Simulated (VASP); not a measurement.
TiB2, 3 atoms in the cell. The structure is hexagonal, space group P6/mmm (No. 191). Conventional cell: a = 3.069 Å, b = 3.069 Å, c = 3.271 Å, α = 90.00°, β = 90.00°, γ = 120.00°. Ti (site symmetry 6/mmm) has 12 B at 2.41 Å and 8 Ti at 3.07 to 3.27 Å within 3.3 Å. B (site symmetry -6m2) has 3 B at 1.77 Å and 6 Ti at 2.41 Å within 2.5 Å. 

- Program: VASP 6.6.1
- Task: electric field gradients
- Functional: PBEsol
- Potentials or basis: VASP PAW PBE potentials, release 64 (Ti_sv, B)
- Cutoff: 520 eV
- k mesh: 15 × 15 × 13
- Occupations: fermi-dirac, width 0.08 eV
- Spin: no spin polarisation
- Dipole correction: no
- Further INCAR settings: ALGO = Normal; EDIFF = 1e-08; NBANDS = 16

Potentials or basis: VASP PAW PBE potentials, release 64 (Ti_sv, B).

Run with:

```bash
$ cat potpaw_PBE.64/Ti_sv/POTCAR potpaw_PBE.64/B/POTCAR > POTCAR
$ mpirun -np 1 vasp_std > vasp.out
```

Hardware: 1 thread of Intel(R) Xeon(R) Platinum 8488C (Sapphire Rapids), with other jobs on the host.

Problem. How long does it take, and how much memory?

Solution. Run time: 38 s on 1 thread of Intel(R) Xeon(R) Platinum 8488C (Sapphire Rapids), on a shared host, peak memory 0.2 GiB. Counts: scf iterations 17, k points 189.
